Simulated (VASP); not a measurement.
# Mn2Sn (Cmmm) in VASP: relaxation of cell and atoms with PBE

Aim: the relaxation of cell and atoms of Mn2Sn with PBE.

All numbers are computed with VASP 6.6.1; they aren't measurements. Logs are shortened: lines on timing, memory, paths and dates and some standing lists are left out, and cuts for length are marked.

## 1. The cell of the first run

Symmetry: Cmmm, No. 65, orthorhombic system. Conventional cell: a = 4.691 Å, b = 6.508 Å, c = 4.301 Å, α = 90.00°, β = 90.00°, γ = 90.00°. Within 2.8 Å of Mn (site symmetry mmm) lie 2 Mn at 2.15 Å and 2 Sn at 2.35 Å. Mn (site symmetry mmm) has 2 Mn at 2.15 Å within 2.8 Å. Sn (site symmetry mmm) has 8 Mn at 2.35 to 3.25 Å within 3.3 Å.

The cell was generated, and may not be a known phase.

## 2. Relaxation of cell and atoms, PBE, collinear spin, ferromagnetic start

INCAR reads:

```
ALGO = Normal ; EDIFF = 1E-6
EDIFFG = -0.04 ; ENCUT = 600
GGA = PE ; IBRION = 2
ISIF = 3 ; ISMEAR = 0
ISPIN = 2 ; LASPH = True
LCHARG = False ; LMAXMIX = 4
LORBIT = 11 ; LREAL = False
LWAVE = False ; MAGMOM = 4 4 0
NELM = 150 ; NSW = 90
PREC = Accurate ; SIGMA = 0.1
```

KPOINTS reads:

```
k-points
0
Gamma
  4 4 4
```

POSCAR reads:

```
Mn2Sn
1.0
    2.3457396400     -3.2538379300      0.0000000000
    2.3457396400      3.2538379300      0.0000000000
    0.0000000000      0.0000000000      4.3008268500
Mn Sn
2 1
Direct
    0.0000000000      0.0000000000      0.0000000000
    0.0000000000      0.0000000000      0.5000000000
    0.5000000000      0.5000000000      0.0000000000
```

Potentials or basis: VASP PAW PBE potentials, release 64 (Mn_pv, Sn_d).

On the command line:

```bash
cat potpaw_PBE.64/Mn_pv/POTCAR potpaw_PBE.64/Sn_d/POTCAR > POTCAR
mpirun -np 1 vasp_std > vasp.out
```

OUTCAR:

```text
EDIFF = 1E-6
   EDIFFG = -0.04
   ENCUT = 600
   GGA = PE
   IBRION = 2
   ISIF = 3
   ISMEAR = 0
   ISPIN = 2
   LASPH = True
   LORBIT = 11
   LREAL = False
   NELM = 150
   NSW = 90
   PREC = Accurate

 ion  position               nearest neighbor table
   1  0.000  0.000  0.000-   2 2.15   2 2.15   3 2.35   3 2.35   3 3.25   3 3.25
   2  0.000  0.000  0.500-   1 2.15   1 2.15   3 3.18   3 3.18   3 3.18   3 3.18
   3  0.500  0.500  0.000-   1 2.35   1 2.35   2 3.18   2 3.18   2 3.18   2 3.18   1 3.25   1 3.25

  LATTYP: Found a base centered orthorhombic cell.
 ALAT       =     4.6914792800
 B/A-ratio  =     1.3871266335
 C/A-ratio  =     0.9167315026

  Lattice vectors:

 A1 = (   2.3457396400,  -3.2538379300,   0.0000000000)
 A2 = (   2.3457396400,   3.2538379300,   0.0000000000)
 A3 = (   0.0000000000,   0.0000000000,   4.3008268500)

Analysis of symmetry for initial positions (statically):
=====================================================================
 Subroutine PRICEL returns:
 Original cell was already a primitive cell.

 Routine SETGRP: Setting up the symmetry group for a
 base centered orthorhombic supercell.

 Subroutine GETGRP returns: Found  8 space group operations
 (whereof  8 operations were pure point group operations)
 out of a pool of  8 trial point group operations.

The static configuration has the point symmetry D_2h.

Analysis of symmetry for dynamics (positions and initial velocities):
=====================================================================
 Subroutine PRICEL returns:
 Original cell was already a primitive cell.

 Routine SETGRP: Setting up the symmetry group for a
 base centered orthorhombic supercell.

 Subroutine GETGRP returns: Found  8 space group operations
 (whereof  8 operations were pure point group operations)
 out of a pool of  8 trial point group operations.

The dynamic configuration has the point symmetry D_2h.

Analysis of structural, dynamic, and magnetic symmetry:
=====================================================================
 Subroutine PRICEL returns:
 Original cell was already a primitive cell.

 Routine SETGRP: Setting up the symmetry group for a
 base centered orthorhombic supercell.

 Subroutine GETGRP returns: Found  8 space group operations
 (whereof  8 operations were pure point group operations)
 out of a pool of  8 trial point group operations.

[... 132 lines left out ...]
  energy-cutoff  :      600.00
  volume of cell :       65.65
 maximum number of plane-waves:      2222
   NGX = 15   NGY = 15   NGZ = 17

--------------------------------------- Ionic step        1  -------------------------------------------

 number of electron      40.0000011 magnetization       5.0484912

 Free energy of the ion-electron system (eV)
  ---------------------------------------------------
  ext. energy  EPLUGINS =         0.00000000
  ---------------------------------------------------
  free energy    TOTEN  =       -17.83102533 eV

  energy without entropy =      -17.81762802  energy(sigma->0) =      -17.82432667

------------------------ aborting loop because EDIFF is reached ----------------------------------------

  FORCE on cell =-STRESS in cart. coord.  units (eV):
  Direction    XX          YY          ZZ          XY          YZ          ZX
  --------------------------------------------------------------------------------------
  -------------------------------------------------------------------------------------
  Total        9.7647370     -3.8820600      3.8859762      0.0000000      0.0000000      0.0000000
  in kB      238.2941906    -94.7360216     94.8315911      0.0000000      0.0000000      0.0000000
  external PRESSURE =      79.4632534 kB  Pullay stress =       0.0000000 kB
[... 61 lines left out ...]
--------------------------------------- Ionic step        3  -------------------------------------------

 number of electron      40.0000044 magnetization       6.1414286

 E-fermi :   4.9668     XC(G=0):  -9.7964

 val. band max:        4.9527254446   @ k =   0.5000   0.0000   0.0000
 cond. band min:       4.9717920217   @ k =   0.5000   0.2500   0.0000
 fundamental gap:      0.0190665771
 Fermi energy:         4.9667927517

 spin component 1

 k-point     1 :       0.0000    0.0000    0.0000
  band No.  band energies     occupation
      1     -44.7861      1.00000
      2     -44.7715      1.00000
      3     -44.6491      1.00000
      4     -43.9126      1.00000
      5     -43.7862      1.00000
      6     -43.3945      1.00000
[... 1324 lines left out ...]
  FREE ENERGIE OF THE ION-ELECTRON SYSTEM (eV)
  ---------------------------------------------------
  free  energy   TOTEN  =       -18.4126992449 eV

  energy  without entropy=      -18.3958674407  energy(sigma->0) =      -18.40428334

[... ionic steps 4 to 13 ...]

--------------------------------------- Ionic step       14  -------------------------------------------

 number of electron      39.9999946 magnetization      -6.8411289

------------------------ aborting loop because EDIFF is reached ----------------------------------------
[... 69 lines left out ...]
--------------------------------------- Ionic step       16  -------------------------------------------

 number of electron      39.9999946 magnetization      -6.8291024

 Free energy of the ion-electron system (eV)
  ---------------------------------------------------
  ext. energy  EPLUGINS =         0.00000000
  ---------------------------------------------------
  free energy    TOTEN  =       -19.25498279 eV

  energy without entropy =      -19.23697136  energy(sigma->0) =      -19.24597707

 E-fermi :   6.1427     XC(G=0): -10.2988

 val. band max:        6.1381096618   @ k =  -0.2500   0.2500   0.5000
 cond. band min:       6.1458060771   @ k =   0.0000   0.0000   0.0000
 fundamental gap:      0.0076964153
 Fermi energy:         6.1426820520

 spin component 1

 k-point     1 :       0.0000    0.0000    0.0000
  band No.  band energies     occupation
      1     -40.1797      1.00000
      2     -40.1789      1.00000
      3     -40.0642      1.00000
      4     -39.7386      1.00000
      5     -39.7378      1.00000
      6     -39.5873      1.00000
[... 1324 lines left out ...]
  FREE ENERGIE OF THE ION-ELECTRON SYSTEM (eV)
  ---------------------------------------------------
  free  energy   TOTEN  =       -19.2549827867 eV

  energy  without entropy=      -19.2369713607  energy(sigma->0) =      -19.24597707

 reached required accuracy - stopping structural energy minimisation

 total charge

# of ion       s       p       d       tot
------------------------------------------
    1        0.325   6.227   5.232  11.784
    2        0.322   6.105   4.947  11.375
    3        1.186   1.198   9.999  12.383
--------------------------------------------------
tot          1.834  13.530  20.179  35.542

 magnetization (x)

# of ion       s       p       d       tot
------------------------------------------
    1       -0.029  -0.030  -2.416  -2.476
    2       -0.065  -0.033  -4.004  -4.103
    3        0.009   0.130  -0.005   0.133
--------------------------------------------------
tot         -0.086   0.066  -6.426  -6.446
```

It took 44 min on 1 thread of Intel Xeon 8259CL, shared host; peak memory 0.28 GiB.

Results:

| Property | Result |
| --- | --- |
| Free energy | -19.2550 eV |
| Relaxed volume | 22.11 Å³/atom |
| Relaxed cell | a = 3.644 Å, b = 3.644 Å, c = 4.995 Å, α = 90.00°, β = 90.00°, γ = 90.08° |
| Space group after relaxing (to 0.1 Å) | P4/mmm (No. 123) |
| Pressure after relaxing | -0.1 GPa |
| Net moment | -6.83 μB per cell |
| Site moments | Mn -2.48, -4.10; Sn +0.13 μB |
| Valence electrons inside the program's atomic spheres | Mn 11.78, 11.38; Sn 12.38 |

Stress tensor (GPa, compression positive):
```
-0.10  0.00  0.00
 0.00 -0.28  0.00
 0.00  0.00  0.10
```

Final structure:
```yaml
crystal:
  lattice:
    - [2.57483, -2.57855, 0.00000]
    - [2.57483, 2.57855, 0.00000]
    - [0.00000, 0.00000, 4.99509]
  atoms:
    - { symbol: Mn, position: [0.00000, 0.00000, 0.00000] }
    - { symbol: Mn, position: [0.00000, 0.00000, 0.50000] }
    - { symbol: Sn, position: [0.50000, 0.50000, 0.00000] }
```

Caveat: the k points lie up to 0.43 Å⁻¹ apart in the final cell; a cell axis changed by over 15 % at a fixed basis, so the end point is rough; spin-orbit coupling is left out, which moves the levels of the heavy elements.
